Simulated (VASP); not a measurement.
# CsPbCl3 (Pm-3m) in VASP: further runs, part 3 of 3

VASP 6.6.1. The steps go on from the part before.

## 5. Single point, PBEsol, non-collinear spin, zero start, spin-orbit coupling

INCAR

```
  PREC = Accurate
  ENCUT = 520
  EDIFF = 1E-6
  ISMEAR = -1
  SIGMA = 0.05
  LREAL = False
  LASPH = True
  NELM = 150
  ALGO = Normal
  ISIF = 2
  LWAVE = False
  LCHARG = True
  MAGMOM = 0 0 0 0 0 0 0 0 0 0 0 0 0 0 0
  LORBIT = 11
  LSORBIT = True
  GGA_COMPAT = False
  LORBMOM = True
  GGA = PS
  LVHAR = True
  NBANDS = 59
```

KPOINTS

```
regular mesh
0
Gamma
  5 5 5
```

POSCAR

```
CsPbCl3
1.0
    5.6050000000      0.0000000000      0.0000000000
    0.0000000000      5.6050000000      0.0000000000
    0.0000000000      0.0000000000      5.6050000000
Pb Cs Cl
1 1 3
Direct
    0.5000000000      0.5000000000      0.5000000000
    0.0000000000      0.0000000000      0.0000000000
    0.5000000000      0.0000000000      0.5000000000
    0.0000000000      0.5000000000      0.5000000000
    0.5000000000      0.5000000000      0.0000000000
```

Potentials or basis: VASP PAW PBE potentials, release 64 (Pb_d, Cs_sv, Cl).

On the command line:

```
> cat potpaw_PBE.64/Pb_d/POTCAR potpaw_PBE.64/Cs_sv/POTCAR potpaw_PBE.64/Cl/POTCAR > POTCAR
> mpirun -np 1 vasp_ncl > vasp.out
```

OUTCAR:

```text
PREC = Accurate
   ENCUT = 520
   EDIFF = 1E-6
   ISMEAR = -1
   LREAL = False
   LASPH = True
   NELM = 150
   ISIF = 2
   LORBIT = 11
   LSORBIT = True
   GGA = PS

 ion  position               nearest neighbor table
   1  0.500  0.500  0.500-   3 2.80   4 2.80   5 2.80   5 2.80   3 2.80   4 2.80
   2  0.000  0.000  0.000-
   3  0.500  0.000  0.500-   1 2.80   1 2.80
   4  0.000  0.500  0.500-   1 2.80   1 2.80
   5  0.500  0.500  0.000-   1 2.80   1 2.80

  LATTYP: Found a simple cubic cell.
 ALAT       =     5.6050000000

[... 956 lines left out ...]
     0.0000000     0.0000000     0.0000000     0.0000000     0.0000000     0.0000000     0.0000000
     0.0000000     0.0000000     0.0000000     0.0000000     0.0000000     0.0000000     0.0000000
     0.0000000     0.0000000     0.0000000     0.0000000     0.0000000     0.0000000     0.0000000
     0.0000000     0.0000000     0.0000000     0.0000000     0.0000000     0.0000000     0.0000000

 total charge

# of ion       s       p       d       tot
------------------------------------------
    1        1.496   0.473   9.860  11.829
    2        1.841   4.699   0.012   6.552
    3        1.591   3.494   0.000   5.085
    4        1.591   3.494   0.000   5.085
    5        1.591   3.494   0.000   5.085
--------------------------------------------------
tot          8.111  15.654   9.872  33.637

 magnetization (x)

# of ion       s       p       d       tot
------------------------------------------
    1        0.000   0.000  -0.000   0.000
    2       -0.000  -0.000   0.000  -0.000
    3        0.000   0.000   0.000   0.000
    4       -0.000   0.000   0.000  -0.000
    5        0.000  -0.000   0.000  -0.000
--------------------------------------------------
tot         -0.000   0.000  -0.000   0.000

 magnetization (y)

# of ion       s       p       d       tot
------------------------------------------
    1        0.000   0.000  -0.000  -0.000
    2        0.000  -0.000  -0.000  -0.000
    3        0.000  -0.000   0.000  -0.000
    4        0.000  -0.000   0.000  -0.000
    5        0.000  -0.000   0.000  -0.000
--------------------------------------------------
tot          0.000  -0.000  -0.000  -0.000

 magnetization (z)

# of ion       s       p       d       tot
------------------------------------------
    1       -0.000   0.000   0.000  -0.000
    2       -0.000   0.000   0.000   0.000
    3        0.000  -0.000   0.000  -0.000
    4        0.000   0.000   0.000   0.000
    5        0.000   0.000   0.000   0.000
--------------------------------------------------
tot          0.000   0.000   0.000   0.000
```

OSZICAR:

```text
N       E                     dE             d eps       ncg     rms          rms(c)
DAV:   1     0.423823029012E+03    0.42382E+03   -0.18883E+04  1180   0.135E+03
DAV:   2     0.499680685698E+02   -0.37385E+03   -0.35085E+03  1319   0.328E+02
DAV:   3    -0.161583318068E+02   -0.66126E+02   -0.65323E+02  1568   0.156E+02
DAV:   4    -0.193817594306E+02   -0.32234E+01   -0.32066E+01  1480   0.413E+01
DAV:   5    -0.195516085437E+02   -0.16985E+00   -0.16973E+00  1728   0.877E+00    0.540E+00
DAV:   6    -0.189183615544E+02    0.63325E+00   -0.11749E+00  1784   0.102E+01    0.344E+00
DAV:   7    -0.188913912356E+02    0.26970E-01   -0.45001E-01  1872   0.533E+00    0.164E+00
DAV:   8    -0.188995576880E+02   -0.81665E-02   -0.59223E-02  1800   0.217E+00    0.673E-01
DAV:   9    -0.189010547329E+02   -0.14970E-02   -0.31955E-03  1584   0.416E-01    0.155E-01
DAV:  10    -0.189015368123E+02   -0.48208E-03   -0.32531E-03  1816   0.496E-01    0.889E-02
DAV:  11    -0.189017938303E+02   -0.25702E-03   -0.81415E-04  1600   0.264E-01    0.139E-02
DAV:  12    -0.189018106430E+02   -0.16813E-04   -0.62123E-05  1624   0.545E-02    0.918E-03
DAV:  13    -0.189018142311E+02   -0.35881E-05   -0.11668E-05  1616   0.319E-02    0.641E-03
DAV:  14    -0.189018139182E+02    0.31284E-06   -0.15236E-06  1248   0.112E-02
   1 F= -.18901814E+02 E0= -.18901814E+02  d E =-.491143E-09  mag=    -0.0000     0.0000     0.0000
```

Run time: 4.9 min. Hardware: 1 thread of Intel Xeon Platinum 8488C (Sapphire Rapids), shared host; peak memory 0.64 GiB.

Results:

| Property | Result |
| --- | --- |
| Free energy | -18.9018 eV |
| Pressure | 0.0 GPa |
| Net moment | 0.00 μB per cell |
| Valence electrons inside the program's atomic spheres | Pb 11.83; Cs 6.55; Cl 5.08 |

Moments on the atoms (μB; x, y, z):
```
Pb  0.00 0.00 0.00
Cs  0.00 0.00 0.00
Cl  0.00 0.00 0.00
Cl  0.00 0.00 0.00
Cl  0.00 0.00 0.00
```

Caveat: the PAW data sets were made with another functional, which shifts forces and pressure a little.

## 6. Overview

| task | spin | cell | cutoff (eV) | gap on the mesh (eV) | pressure (GPa) |
| --- | --- | --- | --- | --- | --- |
| relaxation of cell and atoms | off | relaxed to 5 GPa | 600 | 2.49 | 5.0 |
| relaxation of cell and atoms | off | relaxed to 10 GPa | 600 | 2.21 | 10.0 |
| relaxation of cell and atoms | off | relaxed to 20 GPa | 600 | 1.82 | 20.0 |
| single point | non-collinear, zero start, SOC | as given | 520 | - | 0.0 |

Alike in all rows: level PBEsol; potentials or basis VASP PAW PBE potentials, release 64 (Pb_d, Cs_sv, Cl); k mesh 5 × 5 × 5; smearing fermi-dirac 0.05 eV.

Caveats: the PAW data sets were made with another functional, which shifts forces and pressure a little; the cell is relaxed towards a set pressure, so the run minimises the enthalpy, not the energy (at least some runs); spin-orbit coupling is left out, which moves the levels of the heavy elements (at least some runs); an odd mesh through Γ misses points on the zone boundary, where band edges can lie (at least some runs).

Absolute energies hang on the potentials; compare differences alone.
